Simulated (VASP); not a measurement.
# TaS2 (r_r2.a) in VASP: single point with PBE+D4

Aim: the single point of TaS2 (r_r2.a) with PBE+D4.

All numbers are computed with VASP 6.6.1; they aren't measurements. Logs are shortened: lines on timing, memory, paths and dates and some standing lists are left out, and cuts for length are marked.

## 1. The cell of the first run

The cell holds a slab with vacuum, 3 atoms: a = 3.306 Å, b = 3.306 Å, c = 25.920 Å, α = 90.00°, β = 90.00°, γ = 120.00°.

## 2. Single point, PBE+D4

INCAR reads:

```
SYSTEM = TaS2
PREC = Accurate
ENCUT = 400
EDIFF = 1E-6
ISMEAR = 0
SIGMA = 0.04
LREAL = .FALSE.
LASPH = .TRUE.
NELM = 120
ALGO = Normal
ISIF = 2
LWAVE = .FALSE.
LCHARG = .FALSE.
LDIPOL = .TRUE.
IDIPOL = 3
DIPOL = 0.5 0.5 0.346
GGA = PE
IVDW = 13
NBANDS = 18
GGA_COMPAT = .FALSE.
NELMDL = -8
```

KPOINTS reads:

```
Automatic mesh
0
G
  12 12 1
  0 0 0
```

POSCAR reads:

```
TaS2
1.0
    3.3063608228      0.0000000000      0.0000000000
   -1.6531804114      2.8633924666      0.0000000000
    0.0000000000      0.0000000000     25.9200000000
S Ta
2 1
Direct
    0.6666666667      0.3333333333      0.2856023454
    0.6666666667      0.3333333333      0.4066582713
    0.3333333333      0.6666666667      0.3461481892
```

Potentials or basis: VASP PAW PBE potentials, release 64 (S, Ta_pv).

Command:

```console
$ cat potpaw_PBE.64/S/POTCAR potpaw_PBE.64/Ta_pv/POTCAR > POTCAR
$ mpirun -np 1 vasp_std > vasp.out
```

OUTCAR:

```text
SYSTEM = TaS2
   PREC = Accurate
   ENCUT = 400
   EDIFF = 1E-6
   ISMEAR = 0
   LREAL = .FALSE.
   LASPH = .TRUE.
   NELM = 120
   ISIF = 2
   GGA = PE
   IVDW = 13
   NELMDL = -8

 ion  position               nearest neighbor table
   1  0.667  0.333  0.286-   3 2.47   3 2.47   3 2.47
   2  0.667  0.333  0.407-   3 2.47   3 2.47   3 2.47
   3  0.333  0.667  0.346-   2 2.47   2 2.47   2 2.47   1 2.47   1 2.47   1 2.47

  LATTYP: Found a hexagonal cell.
 ALAT       =     3.3063608228
 C/A-ratio  =     7.8394347711

  Lattice vectors:

 A1 = (   3.3063608228,   0.0000000000,   0.0000000000)
 A2 = (  -1.6531804114,   2.8633924666,   0.0000000000)
 A3 = (   0.0000000000,   0.0000000000,  25.9200000000)

Analysis of symmetry for initial positions (statically):
=====================================================================
 Subroutine PRICEL returns:
 Original cell was already a primitive cell.

 Routine SETGRP: Setting up the symmetry group for a
 hexagonal supercell.

 Subroutine GETGRP returns: Found  6 space group operations
 (whereof  6 operations were pure point group operations)
 out of a pool of 24 trial point group operations.

The static configuration has the point symmetry C_3v.

Analysis of symmetry for dynamics (positions and initial velocities):
=====================================================================
 Subroutine PRICEL returns:
 Original cell was already a primitive cell.

 Routine SETGRP: Setting up the symmetry group for a
 hexagonal supercell.

 Subroutine GETGRP returns: Found  6 space group operations
 (whereof  6 operations were pure point group operations)
 out of a pool of 24 trial point group operations.

The dynamic configuration has the point symmetry C_3v.

 Subroutine INISYM returns: Found  6 space group operations
 (whereof  6 operations are pure point group operations),
 and found     1 'primitive' translations

----------------------------------------------------------------------------------------

                                     Primitive cell

  volume of cell :     245.3952

  direct lattice vectors                    reciprocal lattice vectors
     3.306360823  0.000000000  0.000000000     0.302447329  0.174618047  0.000000000
    -1.653180411  2.863392467  0.000000000     0.000000000  0.349236094  0.000000000
     0.000000000  0.000000000 25.920000000     0.000000000  0.000000000  0.038580247

  length of vectors
     3.306360823  3.306360823 25.920000000     0.349236094  0.349236094  0.038580247

  position of ions in fractional coordinates (direct lattice)
     0.666666667  0.333333333  0.285602345
     0.666666667  0.333333333  0.406658271
     0.333333333  0.666666667  0.346148189

  ion indices of the primitive-cell ions
   primitive index   ion index
                 1           1
                 2           2
                 3           3

----------------------------------------------------------------------------------------

 KPOINTS: Automatic mesh

Automatic generation of k-mesh.
 Grid dimensions read from file:
 generate k-points for:   12   12    1

 Generating k-lattice:

  Cartesian coordinates                     Fractional coordinates (reciprocal lattice)
     0.025203944  0.014551504  0.000000000     0.083333333 -0.000000000  0.000000000
     0.000000000  0.029103008  0.000000000     0.000000000  0.083333333  0.000000000
     0.000000000  0.000000000  0.038580247     0.000000000  0.000000000  1.000000000

  Length of vectors
     0.029103008  0.029103008  0.038580247

  Shift w.r.t. Gamma in fractional coordinates (k-lattice)
     0.000000000  0.000000000  0.000000000

 Subroutine IBZKPT returns following result:
 ===========================================

 Found     19 irreducible k-points:

 Following reciprocal coordinates:
            Coordinates               Weight
  0.000000  0.000000  0.000000      1.000000
  0.083333 -0.000000  0.000000      6.000000
  0.166667 -0.000000  0.000000      6.000000
  0.250000 -0.000000  0.000000      6.000000
  0.333333 -0.000000  0.000000      6.000000
  0.416667 -0.000000  0.000000      6.000000
[... 11 lines left out ...]
  0.333333  0.250000  0.000000     12.000000
  0.333333  0.333333  0.000000      2.000000
   k-points           NKPTS =     19   k-points in BZ     NKDIM =     19   number of bands    NBANDS=     18
   number of dos      NEDOS =    301   number of ions     NIONS =      3
   total plane-waves  NPLWV = 103680
   dimension x,y,z NGX =    24 NGY =   24 NGZ =  180
   dimension x,y,z NGXF=    48 NGYF=   48 NGZF=  360
   ions per type =               2   1
   NGX,Y,Z   is equivalent  to a cutoff of  12.07, 12.07, 11.54 a.u.
   NGXF,Y,Z  is equivalent  to a cutoff of  24.13, 24.13, 23.09 a.u.
 SYSTEM =  TaS2
   PREC   = accura    normal or accurate (medium, high low for compatibility)
   ISTART =      0    job   : 0-new  1-cont  2-samecut
   ICHARG =      2    charge: 1-file 2-atom 10-const
   ISPIN  =      1    spin polarized calculation?
   LNONCOLLINEAR =      F non collinear calculations
   LSORBIT =      F    spin-orbit coupling
   LASPH  =      T    aspherical Exc in radial PAW
   ENCUT  =  400.0 eV  29.40 Ry    5.42 a.u.   5.39  5.39 42.27*2*pi/ulx,y,z
   NELM   =    120;   NELMIN=  2; NELMDL= -8     # of ELM steps
   EDIFF  = 0.1E-05   stopping-criterion for ELM
   LREAL  =      F    real-space projection
   EDIFFG = 0.1E-04   stopping-criterion for IOM
   NSW    =      0    number of steps for IOM
   IBRION =     -1    ionic relax: 0-MD 1-quasi-New 2-CG
   NFREE  =      0    steps in history (QN), initial steepest desc. (CG)
   ISIF   =      2    stress and relaxation
   ISYM   =      2    0-nonsym 1-usesym 2-fastsym
   POTIM  = 0.5000    time-step for ionic-motion
   TEBEG  =    0.0;   TEEND  =   0.0 temperature during run
   PSTRESS=    0.0 pullay stress
   NELECT =      23.0000    total number of electrons
   NUPDOWN=      -1.0000    fix difference up-down
   EMIN   =  10.00;   EMAX   =-10.00  energy-range for DOS
   EFERMI =   0.00;   METHOD = LEGACY
   ISMEAR =     0;   SIGMA  =   0.04  broadening in eV -4-tet -1-fermi 0-gaus
   EFERMI_NEDOS =   21; number of points for ismear=-14 and -15
   IALGO  =     38    algorithm
   IMIX   =      4    mixing-type and parameters
     AMIX     =   0.40;   BMIX     =  1.00
     AMIX_MAG =   1.60;   BMIX_MAG =  1.00
  volume/ion in A,a.u.               =      81.80       552.00
  Fermi-wavevector in a.u.,A,eV,Ry     =   0.743639  1.405274  7.524005  0.552999
  Thomas-Fermi vector in A             =   1.838802
   LORBIT       =      0    0 simple, 1 ext, 2 COOP (PROOUT), +10 PAW based schemes
   GGA     = PE    functional components
   LHFCALC =     F    Hartree Fock is set to
   AEXX    =    0.0000 exact exchange contribution
   IVDW    =    13    specifies the selected vdW correction
   LEPSILON=     F    determine dielectric tensor
   LRPA    =     F    only Hartree local field effects (RPA)
 non-spin polarized calculation
 Gauss-broadening in eV      SIGMA  =   0.04
  energy-cutoff  :      400.00
  volume of cell :      245.40
 maximum number of plane-waves:      4549
 NGX is ok and might be reduce to    24
   NGX = 11   NGY = 11   NGZ = 85

 number of electron      22.9999994 magnetization

 dipolmoment           0.000000      0.000000     -0.000110 electrons x Angstroem

 Free energy of the ion-electron system (eV)
  ---------------------------------------------------
  ext. energy  EPLUGINS =         0.00000000
  ---------------------------------------------------
  free energy    TOTEN  =       -23.20661352 eV

  energy without entropy =      -23.20528800  energy(sigma->0) =      -23.20595076

 E-fermi :  -3.3910     XC(G=0):  -2.8675

 val. band max:       -3.4454429305   @ k =   0.1667   0.1667   0.0000
 cond. band min:      -3.3899606886   @ k =   0.2500  -0.0000   0.0000
 fundamental gap:      0.0554822419
 Fermi energy:        -3.3909948119

 k-point     1 :       0.0000    0.0000    0.0000
  band No.  band energies     occupation
      1     -37.8852      2.00000
      2     -37.7619      2.00000
      3     -37.7619      2.00000
      4     -17.4591      2.00000
      5     -15.8982      2.00000
      6      -9.0341      2.00000
[... 10 lines left out ...]
     17       1.3652      0.00000
     18       2.2013      0.00000

 k-point     2 :       0.0833   -0.0000    0.0000
  band No.  band energies     occupation
      1     -37.8810      2.00000
      2     -37.7842      2.00000
      3     -37.7670      2.00000
      4     -17.3584      2.00000
      5     -15.8673      2.00000
      6      -8.9112      2.00000
[... 10 lines left out ...]
     17       1.7997      0.00000
     18       2.3322      0.00000

 k-point     3 :       0.1667   -0.0000    0.0000
  band No.  band energies     occupation
      1     -37.8696      2.00000
      2     -37.8444      2.00000
      3     -37.7808      2.00000
      4     -17.0734      2.00000
      5     -15.7801      2.00000
      6      -8.5773      2.00000
[... 10 lines left out ...]
     17       2.5073      0.00000
     18       2.7046      0.00000

 k-point     4 :       0.2500   -0.0000    0.0000
  band No.  band energies     occupation
      1     -37.9256      2.00000
      2     -37.8540      2.00000
      3     -37.7997      2.00000
      4     -16.6562      2.00000
      5     -15.6533      2.00000
      6      -8.2253      2.00000
[... 10 lines left out ...]
     17       3.0737      0.00000
     18       3.2804      0.00000

 k-point     5 :       0.3333   -0.0000    0.0000
  band No.  band energies     occupation
      1     -38.0055      2.00000
      2     -37.8383      2.00000
      3     -37.8185      2.00000
      4     -16.1953      2.00000
      5     -15.5159      2.00000
      6      -8.5213      2.00000
[... 10 lines left out ...]
     17       3.3594      0.00000
     18       3.9597      0.00000

 k-point     6 :       0.4167   -0.0000    0.0000
  band No.  band energies     occupation
      1     -38.0632      2.00000
      2     -37.8322      2.00000
      3     -37.8268      2.00000
      4     -15.8189      2.00000
      5     -15.4073      2.00000
      6      -8.9842      2.00000
[... 10 lines left out ...]
     17       2.6058      0.00000
     18       4.3424      0.00000

 k-point     7 :       0.5000   -0.0000    0.0000
  band No.  band energies     occupation
      1     -38.0841      2.00000
      2     -37.8372      2.00000
      3     -37.8225      2.00000
      4     -15.6699      2.00000
      5     -15.3656      2.00000
      6      -9.1659      2.00000
[... 10 lines left out ...]
     17       2.0448      0.00000
     18       4.5806      0.00000

 k-point     8 :       0.0833    0.0833    0.0000
  band No.  band energies     occupation
      1     -37.8732      2.00000
      2     -37.8243      2.00000
      3     -37.7776      2.00000
      4     -17.1654      2.00000
      5     -15.8081      2.00000
      6      -8.6799      2.00000
[... 10 lines left out ...]
     17       2.3515      0.00000
     18       2.5839      0.00000
[... 124 lines left out ...]
     17       3.9420      0.00000
     18       4.3576      0.00000

 k-point    15 :       0.3333    0.1667    0.0000
  band No.  band energies     occupation
      1     -38.0441      2.00000
      2     -37.8789      2.00000
      3     -37.8226      2.00000
      4     -15.6845      2.00000
      5     -15.3514      2.00000
      6      -8.6697      2.00000
[... 10 lines left out ...]
     17       3.2013      0.00000
     18       4.8539      0.00000

 k-point    16 :       0.4167    0.1667    0.0000
  band No.  band energies     occupation
      1     -38.0580      2.00000
      2     -37.8876      2.00000
      3     -37.8189      2.00000
      4     -15.5543      2.00000
      5     -15.3115      2.00000
      6      -8.7825      2.00000
[... 10 lines left out ...]
     17       2.6992      0.00000
     18       5.2893      0.00000

 k-point    17 :       0.2500    0.2500    0.0000
  band No.  band energies     occupation
      1     -38.0251      2.00000
      2     -37.8983      2.00000
      3     -37.8226      2.00000
      4     -15.6894      2.00000
      5     -15.3467      2.00000
      6      -8.4322      2.00000
[... 10 lines left out ...]
     17       3.7744      0.00000
     18       4.7303      0.00000

 k-point    18 :       0.3333    0.2500    0.0000
  band No.  band energies     occupation
      1     -38.0291      2.00000
      2     -37.9305      2.00000
      3     -37.8168      2.00000
      4     -15.4873      2.00000
      5     -15.2787      2.00000
      6      -8.3904      2.00000
[... 10 lines left out ...]
     17       3.3575      0.00000
     18       4.5663      0.00000

 k-point    19 :       0.3333    0.3333    0.0000
  band No.  band energies     occupation
      1     -38.0051      2.00000
      2     -37.9680      2.00000
      3     -37.8147      2.00000
      4     -15.4140      2.00000
      5     -15.2500      2.00000
      6      -8.3884      2.00000
[... 10 lines left out ...]
     17       3.6799      0.00000
     18       3.9300      0.00000

------------------------ aborting loop because EDIFF is reached ----------------------------------------

 vacuum level on the upper side and lower side of the slab       (xc-potential included)        -0.008        -0.006

  DFT-D4 for vdW energy calculation

  Edisp (eV):   -0.72739

  FORCE on cell =-STRESS in cart. coord.  units (eV):
  Direction    XX          YY          ZZ          XY          YZ          ZX
  --------------------------------------------------------------------------------------
  -------------------------------------------------------------------------------------
  Total       0.29591     0.29591    -0.00785     0.00000    -0.00000     0.00000
  in kB       1.93197     1.93197    -0.05128     0.00000    -0.00000     0.00000
  external pressure =        1.27 kB  Pullay stress =        0.00 kB

 VOLUME and BASIS-vectors are now :
 -----------------------------------------------------------------------------
  energy-cutoff  :      400.00
  volume of cell :      245.40
      direct lattice vectors                 reciprocal lattice vectors
     3.306360823  0.000000000  0.000000000     0.302447329  0.174618047  0.000000000
    -1.653180411  2.863392467  0.000000000     0.000000000  0.349236094  0.000000000
     0.000000000  0.000000000 25.920000000     0.000000000  0.000000000  0.038580247

 POSITION                                       TOTAL-FORCE (eV/Angst)
 -----------------------------------------------------------------------------------
      1.65318      0.95446      7.40281        -0.000000      0.000000      0.002935
      1.65318      0.95446     10.54058        -0.000000      0.000000      0.008059
     -0.00000      1.90893      8.97216         0.000000     -0.000000     -0.010994
 -----------------------------------------------------------------------------------
    total drift:                               -0.000000      0.000000     -0.000103

  FREE ENERGIE OF THE ION-ELECTRON SYSTEM (eV)
  ---------------------------------------------------
  free  energy   TOTEN  =       -23.9340075347 eV

  energy  without entropy=      -23.9326820133  energy(sigma->0) =      -23.93334477

 vacuum level on the upper side and lower side of the slab         2.489         2.492
```

Run time: 2.3 min. Hardware: 1 thread of Intel Xeon Platinum 8259CL at 2.50GHz (Skylake/Cascade Lake), shared host; peak memory 0.31 GiB.

What came out:

```
Free energy                : -23.9340 eV
Largest force              : 0.011 eV/Å
Dispersion energy per atom : -0.242 eV
```

Forces in eV/Å, atoms in the order of the input:
```
S    0.000  0.000  0.003
S    0.000  0.000  0.008
Ta   0.000  0.000 -0.011
```

Caveat: spin-orbit coupling is left out, which moves the levels of the heavy elements.
